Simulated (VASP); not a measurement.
Here is a VASP 6.6.1 calculation.

Contents of POSCAR:

```
MgO
1.0
    0.0000000000      2.0995674134      2.0995674134
    2.0995674134      0.0000000000      2.0995674134
    2.0995674134      2.0995674134      0.0000000000
Mg O
1 1
Direct
    0.0000000000      0.0000000000      0.0000000000
    0.5000000000      0.5000000000      0.5000000000
```

INCAR.step1

```
SYSTEM = MgO
PREC = Accurate
ENCUT = 660
ISMEAR = 0
SIGMA = 0.1
LREAL = .FALSE.
LASPH = .TRUE.
NELM = 120
NBANDS = 11
GGA = PE
ALGO = Normal
EDIFF = 1E-5
LWAVE = .TRUE.
LCHARG = .FALSE.
GGA_COMPAT = .FALSE.
```

The input INCAR.step2:

```
SYSTEM = MgO
PREC = Accurate
ENCUT = 660
EDIFF = 1E-6
ISMEAR = 0
SIGMA = 0.1
LREAL = .FALSE.
LASPH = .TRUE.
NELM = 120
ALGO = Normal
ISIF = 2
LWAVE = .FALSE.
LCHARG = .FALSE.
METAGGA = R2SCAN
LMIXTAU = .TRUE.
NBANDS = 11
ISTART = 1
GGA_COMPAT = .FALSE.
```

File KPOINTS:

```
Automatic mesh
0
G
  8 8 8
  0 0 0
```

Potentials or basis: VASP PAW PBE potentials, release 64 (Mg, O).

The run is started by

```bash
$ cat potpaw_PBE.64/Mg/POTCAR potpaw_PBE.64/O/POTCAR > POTCAR
$ cp INCAR.step1 INCAR
$ mpirun -np 1 vasp_std > vasp.out
$ cp INCAR.step2 INCAR
$ mpirun -np 1 vasp_std > vasp.out
```

Problem. What does it give for the pressure?

Solution. -0.8 GPa.

Problem. What does it give for the band gap on the k mesh?

Solution. 5.70 eV.

Caveat: the PAW data sets were made with another functional, which shifts forces and pressure a little.

Run time: the r2SCAN single point behind this (2 atoms in its input) needed 59 s of wall time on one MPI rank of Intel Xeon 8481C. The host was shared, so the time is rough.
